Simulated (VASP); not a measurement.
Write the native input for VASP 6.6.1 that does the following.

| Quantity | Value |
| --- | --- |
| Task | single point |
| Functional | PBE |
| Potentials or basis | VASP PAW PBE potentials, release 64 (Cu, H) |
| Cutoff | 600 eV |
| k mesh | 6 × 6 × 6 |
| Occupations | gaussian, width 0.1 eV |
| Spin | no spin polarisation |
| Dipole correction | no |
| Further INCAR settings | ALGO = Normal; EDIFF = 1e-06; NBANDS = 25 |

The structure of Cu3H lies in POSCAR:

```
Cu3H
1.0
    3.5142363836      0.0000000000      0.0000000000
    0.0000000000      3.5142363836      0.0000000000
    0.0000000000      0.0000000000      3.5142363836
Cu H
3 1
Direct
    0.0000000000      0.5000000000      0.5000000000
    0.5000000000      0.0000000000      0.5000000000
    0.5000000000      0.5000000000      0.0000000000
    0.0000000000      0.0000000000      0.0000000000
```

One way to write it, as run:

INCAR

```
SYSTEM = Cu3H
PREC     = Accurate       ! precision mode
ENCUT    = 600            ! plane-wave cutoff, eV
EDIFF    = 1E-6           ! SCF threshold, eV
ISMEAR   = 0              ! smearing method
SIGMA    = 0.1            ! smearing width, eV
LREAL    = .False.        ! projectors in reciprocal space
LASPH    = .True.         ! aspherical terms in the spheres
NELM     = 120            ! most SCF steps
ALGO     = Normal         ! electronic algorithm
ISIF     = 2              ! what is computed and relaxed
LWAVE    = .False.        ! write WAVECAR
LCHARG   = .False.        ! write CHGCAR
GGA      = PE             ! functional
NBANDS   = 25             ! bands
GGA_COMPAT= .False.
```

KPOINTS

```
regular mesh
0
Gamma
  6 6 6
  0 0 0
```

Potentials or basis: VASP PAW PBE potentials, release 64 (Cu, H).

Launch:

```console
$ cat potpaw_PBE.64/Cu/POTCAR potpaw_PBE.64/H/POTCAR > POTCAR
$ mpirun -np 1 vasp_std > vasp.out
```

It gave:

* Pressure: -2.3 GPa
* Band gap on the k mesh: zero (bands 17 and 18 overlap by 1.93 eV)

It took 25 s on 1 thread of Intel Xeon 8481C, on a shared host, peak memory 0.16 GiB.
